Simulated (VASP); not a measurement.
The system is BaTe.

```
CELL_PARAMETERS angstrom
0.00000 3.53238 3.53238
3.53238 0.00000 3.53238
3.53238 3.53238 0.00000
ATOMIC_POSITIONS crystal
Ba 0.00000 0.00000 0.00000
Te 0.50000 0.50000 0.50000
```

Base run:

```yaml
Program: VASP 6.6.1
Functional: PBE
Potentials_or_basis: VASP PAW PBE potentials, release 64 (Ba_sv, Te)
Cutoff: 520 eV
k_mesh: 6 × 6 × 6
Occupations: gaussian, width 0.01 eV
Spin: no spin polarisation
```

Its results: band gap on the k mesh 1.58 eV (least direct gap 1.96 eV); pressure 0.3 GPa.

Task: The run is repeated on the same cell with these changes: functional from PBE to HSE06; k mesh from 6 × 6 × 6 to 4 × 4 × 4. What comes out?

Result: Band gap on the k mesh 2.30 eV (least direct gap 2.73 eV); pressure 0.0 GPa.

Several settings changed at once.

Caveats: spin-orbit coupling is left out, which moves the levels of the heavy elements; the PAW data sets were made with another functional, which shifts forces and pressure a little (at least some runs).

A k mesh can miss the band edges.

Wall time of the runs with 2 atoms in the input: PBE single point, 31 s; HSE06 single point, 16 min. They ran on one MPI rank of Intel Xeon Platinum 8259CL (Skylake/Cascade Lake). Launch command: `mpirun -np 1 vasp_std > vasp.out`. This isn't a like-for-like benchmark. The hosts were shared, so the times are rough.
